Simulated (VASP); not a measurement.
Here is a VASP 6.6.1 calculation.

INCAR

```
  PREC = Accurate
  ENCUT = 520
  EDIFF = 1E-6
  ISMEAR = 0
  SIGMA = 0.1
  LREAL = F
  LASPH = T
  NELM = 80
  ALGO = Normal
  ISIF = 2
  LWAVE = F
  LCHARG = T
  GGA = PE
  LELF = T
  LVHAR = T
  NBANDS = 24
```

Contents of KPOINTS:

```
regular mesh
0
Gamma
  6 6 12
```

File POSCAR:

```
MoSe3
1.0
    7.0162496480      0.0000000000      0.0000000000
   -3.5081248240      6.0762504345      0.0000000000
    0.0000000000      0.0000000000      3.0063508890
Mo Se
1 3
Direct
    0.0000000000      0.0000000000      0.0000000000
    0.2854294046      0.0000000000      0.5000000000
    0.0000000000      0.2854294046      0.5000000000
    0.7145705954      0.7145705954      0.5000000000
```

Potentials or basis: VASP PAW PBE potentials, release 64 (Mo_sv, Se).

Command:

```bash
$ cat potpaw_PBE.64/Mo_sv/POTCAR potpaw_PBE.64/Se/POTCAR > POTCAR
$ mpirun -np 1 vasp_std > vasp.out
```

Task: Estimate the band gap on the k mesh.

Result: Zero (bands 16 and 17 overlap by 0.08 eV).

Task: What does it give for the pressure?

Result: -0.1 GPa.

Forces on the atoms (eV/Å):
```
Mo   0.000  0.000  0.000
Se   0.031  0.000  0.000
Se  -0.016  0.027  0.000
Se  -0.016 -0.027  0.000
```

Timing: the PBE single point behind this (4 atoms in its input) took 94 s of wall time on one MPI rank of Intel Xeon 6975P-C (Granite Rapids). The host was shared with other jobs.
